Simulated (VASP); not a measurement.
A run of VASP 6.6.1:

INCAR

```
SYSTEM = PtS2
PREC     = Accurate       ! precision mode
ENCUT    = 520            ! plane-wave cutoff, eV
EDIFF    = 1E-6           ! SCF threshold, eV
ISMEAR   = 0              ! smearing method
SIGMA    = 0.02           ! smearing width, eV
LREAL    = .FALSE.        ! projectors in reciprocal space
LASPH    = .TRUE.         ! aspherical terms in the spheres
NELM     = 80             ! most SCF steps
ALGO     = Normal         ! electronic algorithm
ISIF     = 2              ! what is computed and relaxed
LWAVE    = .FALSE.        ! write WAVECAR
LCHARG   = .TRUE.         ! write CHGCAR
LDIPOL   = .TRUE.       
IDIPOL   = 3            
DIPOL    = 0.5 0.5 0.500
GGA      = PE             ! functional
IVDW     = 12             ! dispersion correction
LELF     = .TRUE.         ! ELF
LVHAR    = .TRUE.       
LVACPOTAV= .TRUE.       
NBANDS   = 18             ! bands
```

Contents of KPOINTS:

```
regular mesh
0
G
  9 9 1
  0 0 0
```

File POSCAR:

```
PtS2
1.0
    3.5410000000      0.0000000000      0.0000000000
   -1.7705000000      3.0665959548      0.0000000000
    0.0000000000      0.0000000000     30.8254864268
S Pt
2 1
Direct
    0.6666666667      0.3333333333      0.4618173098
    0.3333333333      0.6666666667      0.5381826902
    0.0000000000      0.0000000000      0.5000000000
```

Potentials or basis: VASP PAW PBE potentials, release 64 (S, Pt).

Run with:

```sh
$ cat potpaw_PBE.64/S/POTCAR potpaw_PBE.64/Pt/POTCAR > POTCAR
$ mpirun -np 1 vasp_std > vasp.out
```

Hardware: 1 thread of Intel Xeon 8481C, on a shared host.

Estimate the wall time of this run.

It took 3 min on 1 thread of Intel Xeon 8481C, on a shared host, peak memory 0.48 GiB. Counts: scf iterations 26, k points 12.
